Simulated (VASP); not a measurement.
A run of VASP 6.6.1:

POSCAR

```
MgSe
1.0
    0.0000000000      2.9735414862      3.0032769011
    2.9735414862      0.0000000000      3.0032769011
    2.9735414862      2.9735414862      0.0000000000
Mg Se
1 1
Direct
    0.0000000000      0.0000000000      0.0000000000
    0.2500000000      0.2500000000      0.2500000000
```

The input INCAR.step1:

```
SYSTEM = MgSe
ALGO = Normal
EDIFF = 1E-5
ENCUT = 660
GGA = PE
GGA_COMPAT = .FALSE.
ISMEAR = 0
LASPH = .TRUE.
LCHARG = .FALSE.
LREAL = .FALSE.
LWAVE = .TRUE.
NBANDS = 11
NELM = 120
PREC = Accurate
SIGMA = 0.01
```

File INCAR.step2:

```
SYSTEM = MgSe
ALGO = Normal
EDIFF = 1E-6
ENCUT = 660
GGA_COMPAT = .FALSE.
ISIF = 2
ISMEAR = 0
ISTART = 1
LASPH = .TRUE.
LCHARG = .TRUE.
LELF = .TRUE.
LMIXTAU = .TRUE.
LREAL = .FALSE.
LVHAR = .TRUE.
LWAVE = .FALSE.
METAGGA = R2SCAN
NBANDS = 11
NELM = 120
PREC = Accurate
SIGMA = 0.01
```

File KPOINTS:

```
k-points
0
G
  8 8 8
  0 0 0
```

Potentials or basis: VASP PAW PBE potentials, release 64 (Mg, Se).

Run with:

```sh
$ cat potpaw_PBE.64/Mg/POTCAR potpaw_PBE.64/Se/POTCAR > POTCAR
$ cp INCAR.step1 INCAR
$ mpirun -np 1 vasp_std > vasp.out
$ cp INCAR.step2 INCAR
$ mpirun -np 1 vasp_std > vasp.out
```

Hardware: 1 thread of Intel(R) Xeon(R) 6975P-C (Granite Rapids), with other jobs on the host.

**Question.** Estimate the wall time of this run.

**Answer.** It took 87 s on 1 thread of Intel(R) Xeon(R) 6975P-C (Granite Rapids), on a shared host, peak memory 0.25 GiB. Counts: k points 59.
